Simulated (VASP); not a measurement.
# KF (Fm-3m) in VASP: single point with LDA

Aim: the single point of KF with LDA.

All numbers are computed with VASP 6.6.1; they aren't measurements. Logs are shortened: lines on timing, memory, paths and dates and some standing lists are left out, and cuts for length are marked.

### Step 1. The cell of the first run

The structure is cubic, space group Fm-3m (No. 225). Conventional cell: a = 5.347 Å, b = 5.347 Å, c = 5.347 Å, α = 90.00°, β = 90.00°, γ = 90.00°. Within 3.5 Å of K (site symmetry m-3m) lie 6 F at 2.67 Å. Within 3.5 Å of F (site symmetry m-3m) lie 6 K at 2.67 Å.

### Step 2. Single point, LDA

INCAR

```
SYSTEM = KF
PREC = Accurate ; ENCUT = 600
EDIFF = 1E-6 ; ISMEAR = 0
SIGMA = 0.1 ; LREAL = .FALSE.
LASPH = .TRUE. ; NELM = 120
ALGO = Normal ; ISIF = 2
LWAVE = .FALSE. ; LCHARG = .FALSE.
NBANDS = 15 ; GGA_COMPAT = .FALSE.
```

KPOINTS

```
Automatic mesh
0
G
  6 6 6
  0 0 0
```

POSCAR

```
KF
1.0
    0.0000000000      2.6735000000      2.6735000000
    2.6735000000      0.0000000000      2.6735000000
    2.6735000000      2.6735000000      0.0000000000
K F
1 1
Direct
    0.0000000000      0.0000000000      0.0000000000
    0.5000000000      0.5000000000      0.5000000000
```

Potentials or basis: VASP PAW LDA potentials, release 64 (K_sv, F).

Started as:

```bash
$ cat potpaw_LDA.64/K_sv/POTCAR potpaw_LDA.64/F/POTCAR > POTCAR
$ mpirun -np 1 vasp_std > vasp.out
```

OUTCAR:

```text
SYSTEM = KF
   PREC = Accurate
   ENCUT = 600
   EDIFF = 1E-6
   ISMEAR = 0
   LREAL = .FALSE.
   LASPH = .TRUE.
   NELM = 120
   ISIF = 2

 ion  position               nearest neighbor table
   1  0.000  0.000  0.000-   2 2.67   2 2.67   2 2.67   2 2.67   2 2.67   2 2.67
   2  0.500  0.500  0.500-   1 2.67   1 2.67   1 2.67   1 2.67   1 2.67   1 2.67

  LATTYP: Found a face centered cubic cell.
 ALAT       =     5.3470000000

  Lattice vectors:

 A1 = (   0.0000000000,   2.6735000000,   2.6735000000)
 A2 = (   2.6735000000,   0.0000000000,   2.6735000000)
 A3 = (   2.6735000000,   2.6735000000,   0.0000000000)

Analysis of symmetry for initial positions (statically):
=====================================================================
 Subroutine PRICEL returns:
 Original cell was already a primitive cell.

 Routine SETGRP: Setting up the symmetry group for a
 face centered cubic supercell.

 Subroutine GETGRP returns: Found 48 space group operations
 (whereof 48 operations were pure point group operations)
 out of a pool of 48 trial point group operations.

The static configuration has the point symmetry O_h .

Analysis of symmetry for dynamics (positions and initial velocities):
=====================================================================
 Subroutine PRICEL returns:
 Original cell was already a primitive cell.

 Routine SETGRP: Setting up the symmetry group for a
 face centered cubic supercell.

 Subroutine GETGRP returns: Found 48 space group operations
 (whereof 48 operations were pure point group operations)
 out of a pool of 48 trial point group operations.

The dynamic configuration has the point symmetry O_h .

 Subroutine INISYM returns: Found 48 space group operations
 (whereof 48 operations are pure point group operations),
 and found     1 'primitive' translations

----------------------------------------------------------------------------------------

                                     Primitive cell

  volume of cell :      38.2182

  direct lattice vectors                    reciprocal lattice vectors
     0.000000000  2.673500000  2.673500000    -0.187020759  0.187020759  0.187020759
     2.673500000  0.000000000  2.673500000     0.187020759 -0.187020759  0.187020759
     2.673500000  2.673500000  0.000000000     0.187020759  0.187020759 -0.187020759

  length of vectors
     3.780899959  3.780899959  3.780899959     0.323929457  0.323929457  0.323929457

  position of ions in fractional coordinates (direct lattice)
     0.000000000  0.000000000  0.000000000
     0.500000000  0.500000000  0.500000000

  ion indices of the primitive-cell ions
   primitive index   ion index
                 1           1
                 2           2

----------------------------------------------------------------------------------------

 KPOINTS: Automatic mesh

Automatic generation of k-mesh.
 Grid dimensions read from file:
 generate k-points for:    6    6    6

 Generating k-lattice:

  Cartesian coordinates                     Fractional coordinates (reciprocal lattice)
    -0.031170127  0.031170127  0.031170127     0.166666667  0.000000000  0.000000000
     0.031170127 -0.031170127  0.031170127     0.000000000  0.166666667  0.000000000
     0.031170127  0.031170127 -0.031170127     0.000000000  0.000000000  0.166666667

  Length of vectors
     0.053988243  0.053988243  0.053988243

  Shift w.r.t. Gamma in fractional coordinates (k-lattice)
     0.000000000  0.000000000  0.000000000

 Subroutine IBZKPT returns following result:
 ===========================================

 Found     16 irreducible k-points:

 Following reciprocal coordinates:
            Coordinates               Weight
  0.000000  0.000000  0.000000      1.000000
  0.166667  0.000000  0.000000      8.000000
  0.333333  0.000000  0.000000      8.000000
  0.500000  0.000000  0.000000      4.000000
  0.166667  0.166667  0.000000      6.000000
  0.333333  0.166667  0.000000     24.000000
[... 8 lines left out ...]
 -0.333333  0.333333  0.166667     24.000000
 -0.333333  0.500000  0.166667     12.000000
   k-points           NKPTS =     16   k-points in BZ     NKDIM =     16   number of bands    NBANDS=     15
   number of dos      NEDOS =    301   number of ions     NIONS =      2
   total plane-waves  NPLWV =  27000
   dimension x,y,z NGX =    30 NGY =   30 NGZ =   30
   dimension x,y,z NGXF=    60 NGYF=   60 NGZF=   60
   ions per type =               1   1
   NGX,Y,Z   is equivalent  to a cutoff of  13.19, 13.19, 13.19 a.u.
   NGXF,Y,Z  is equivalent  to a cutoff of  26.38, 26.38, 26.38 a.u.
 SYSTEM =  KF
   PREC   = accura    normal or accurate (medium, high low for compatibility)
   ISTART =      0    job   : 0-new  1-cont  2-samecut
   ICHARG =      2    charge: 1-file 2-atom 10-const
   ISPIN  =      1    spin polarized calculation?
   LNONCOLLINEAR =      F non collinear calculations
   LSORBIT =      F    spin-orbit coupling
   LASPH  =      T    aspherical Exc in radial PAW
   ENCUT  =  600.0 eV  44.10 Ry    6.64 a.u.   7.55  7.55  7.55*2*pi/ulx,y,z
   NELM   =    120;   NELMIN=  2; NELMDL= -5     # of ELM steps
   EDIFF  = 0.1E-05   stopping-criterion for ELM
   LREAL  =      F    real-space projection
   EDIFFG = 0.1E-04   stopping-criterion for IOM
   NSW    =      0    number of steps for IOM
   IBRION =     -1    ionic relax: 0-MD 1-quasi-New 2-CG
   NFREE  =      0    steps in history (QN), initial steepest desc. (CG)
   ISIF   =      2    stress and relaxation
   ISYM   =      2    0-nonsym 1-usesym 2-fastsym
   POTIM  = 0.5000    time-step for ionic-motion
   TEBEG  =    0.0;   TEEND  =   0.0 temperature during run
   PSTRESS=    0.0 pullay stress
   NELECT =      16.0000    total number of electrons
   NUPDOWN=      -1.0000    fix difference up-down
   EMIN   =  10.00;   EMAX   =-10.00  energy-range for DOS
   EFERMI =   0.00;   METHOD = LEGACY
   ISMEAR =     0;   SIGMA  =   0.10  broadening in eV -4-tet -1-fermi 0-gaus
   EFERMI_NEDOS =   21; number of points for ismear=-14 and -15
   IALGO  =     38    algorithm
   IMIX   =      4    mixing-type and parameters
     AMIX     =   0.40;   BMIX     =  1.00
     AMIX_MAG =   1.60;   BMIX_MAG =  1.00
  volume/ion in A,a.u.               =      19.11       128.95
  Fermi-wavevector in a.u.,A,eV,Ry     =   1.224686  2.314320 20.406766  1.499855
  Thomas-Fermi vector in A             =   2.359751
   LORBIT       =      0    0 simple, 1 ext, 2 COOP (PROOUT), +10 PAW based schemes
   GGA     = CA    functional components
   LHFCALC =     F    Hartree Fock is set to
   AEXX    =    0.0000 exact exchange contribution
   IVDW    =     0    specifies the selected vdW correction
   LEPSILON=     F    determine dielectric tensor
   LRPA    =     F    only Hartree local field effects (RPA)
 non-spin polarized calculation
 Gauss-broadening in eV      SIGMA  =   0.10
  energy-cutoff  :      600.00
  volume of cell :       38.22
 maximum number of plane-waves:      1303
   NGX = 15   NGY = 15   NGZ = 15

 number of electron      15.9999996 magnetization

 Free energy of the ion-electron system (eV)
  ---------------------------------------------------
  ext. energy  EPLUGINS =         0.00000000
  ---------------------------------------------------
  free energy    TOTEN  =        -9.03461569 eV

  energy without entropy =       -9.03461569  energy(sigma->0) =       -9.03461569

 E-fermi :  -2.7113     XC(G=0):  -9.1132

 val. band max:       -3.2390938428   @ k =   0.0000   0.0000   0.0000
 cond. band min:       2.5452580216   @ k =   0.0000   0.0000   0.0000
 fundamental gap:      5.7843518644
 Fermi energy:        -2.7113246088

 k-point     1 :       0.0000    0.0000    0.0000
  band No.  band energies     occupation
      1     -28.8735      2.00000
      2     -21.4555      2.00000
      3     -12.3476      2.00000
      4     -12.3476      2.00000
      5     -12.3476      2.00000
      6      -3.2391      2.00000
      7      -3.2391      2.00000
      8      -3.2391      2.00000
      9       2.5453      0.00000
     10       7.2723      0.00000
     11       7.2723      0.00000
     12       7.2723      0.00000
     13       9.0026      0.00000
     14       9.0026      0.00000
     15      13.1263      0.00000

 k-point     2 :       0.1667    0.0000    0.0000
  band No.  band energies     occupation
      1     -28.8479      2.00000
      2     -21.4794      2.00000
      3     -12.4217      2.00000
      4     -12.3575      2.00000
      5     -12.3575      2.00000
      6      -3.4900      2.00000
      7      -3.3331      2.00000
      8      -3.3331      2.00000
      9       3.3013      0.00000
     10       6.8363      0.00000
     11       7.6447      0.00000
     12       7.6447      0.00000
     13       9.2649      0.00000
     14       9.2649      0.00000
     15      14.4322      0.00000

 k-point     3 :       0.3333    0.0000    0.0000
  band No.  band energies     occupation
      1     -28.7959      2.00000
      2     -21.5279      2.00000
      3     -12.5676      2.00000
      4     -12.3768      2.00000
      5     -12.3768      2.00000
      6      -3.9031      2.00000
      7      -3.5146      2.00000
      8      -3.5146      2.00000
      9       4.8776      0.00000
     10       6.5456      0.00000
     11       8.3943      0.00000
     12       8.3943      0.00000
     13      10.1217      0.00000
     14      10.1217      0.00000
     15      14.3410      0.00000
[... 199 lines left out ...]
 k-point    15 :      -0.3333    0.3333    0.1667
  band No.  band energies     occupation
      1     -28.7504      2.00000
      2     -21.5137      2.00000
      3     -12.7272      2.00000
      4     -12.6757      2.00000
      5     -12.4345      2.00000
      6      -3.7418      2.00000
      7      -3.4768      2.00000
      8      -3.4555      2.00000
      9       6.0276      0.00000
     10       6.3518      0.00000
     11       8.0497      0.00000
     12       9.8740      0.00000
     13      10.4746      0.00000
     14      11.5471      0.00000
     15      12.1063      0.00000

 k-point    16 :      -0.3333    0.5000    0.1667
  band No.  band energies     occupation
      1     -28.7447      2.00000
      2     -21.4937      2.00000
      3     -12.8604      2.00000
      4     -12.6717      2.00000
      5     -12.4739      2.00000
      6      -3.5732      2.00000
      7      -3.4371      2.00000
      8      -3.3608      2.00000
      9       5.4109      0.00000
     10       7.0643      0.00000
     11       7.5321      0.00000
     12      10.1760      0.00000
     13      11.0359      0.00000
     14      11.5601      0.00000
     15      11.9520      0.00000

------------------------ aborting loop because EDIFF is reached ----------------------------------------

  FORCE on cell =-STRESS in cart. coord.  units (eV):
  Direction    XX          YY          ZZ          XY          YZ          ZX
  --------------------------------------------------------------------------------------
  -------------------------------------------------------------------------------------
  Total       -0.8325165     -0.8325165     -0.8325165      0.0000000      0.0000000      0.0000000
  in kB      -34.9006002    -34.9006002    -34.9006002      0.0000000      0.0000000      0.0000000
  external PRESSURE =     -34.9006002 kB  Pullay stress =       0.0000000 kB

 VOLUME and BASIS-vectors are now :
 -----------------------------------------------------------------------------
  energy-cutoff  :      600.00
  volume of cell :       38.22
      direct lattice vectors                 reciprocal lattice vectors
     0.000000000  2.673500000  2.673500000    -0.187020759  0.187020759  0.187020759
     2.673500000  0.000000000  2.673500000     0.187020759 -0.187020759  0.187020759
     2.673500000  2.673500000  0.000000000     0.187020759  0.187020759 -0.187020759

 POSITION                                       TOTAL-FORCE (eV/Angst)
 -----------------------------------------------------------------------------------
      0.00000      0.00000      0.00000        -0.000000     -0.000000     -0.000000
      2.67350      2.67350      2.67350         0.000000      0.000000      0.000000
 -----------------------------------------------------------------------------------
    total drift:                                0.000000      0.000000      0.000000

  FREE ENERGIE OF THE ION-ELECTRON SYSTEM (eV)
  ---------------------------------------------------
  free  energy   TOTEN  =        -9.0346156932 eV

  energy  without entropy=       -9.0346156932  energy(sigma->0) =       -9.03461569
```

Wall time 14 s (1 thread of Intel Xeon Platinum 8375C at 2.90GHz (Ice Lake), shared host); peak memory 0.15 GiB.

Results:

```
Free energy            : -9.0346 eV
Pressure               : -3.5 GPa
Band gap on the k mesh : 5.78 eV
```

Levels at points of the mesh, in eV from the valence-band top:
| k point | band 5 | band 6 | band 7 | band 8 | band 9 | band 10 | band 11 | band 12 |
| --- | --- | --- | --- | --- | --- | --- | --- | --- |
| (0.00, 0.00, 0.00) | -9.11 | 0.00 | 0.00 | 0.00 | 5.78 | 10.51 | 10.51 | 10.51 |
| (0.50, 0.00, 0.00) | -9.15 | -0.84 | -0.36 | -0.36 | 8.77 | 10.20 | 11.96 | 11.96 |
| (0.50, 0.50, 0.00) | -9.34 | -0.21 | -0.06 | -0.06 | 7.90 | 10.10 | 11.38 | 13.58 |

Caveat: the cell stands under tension.
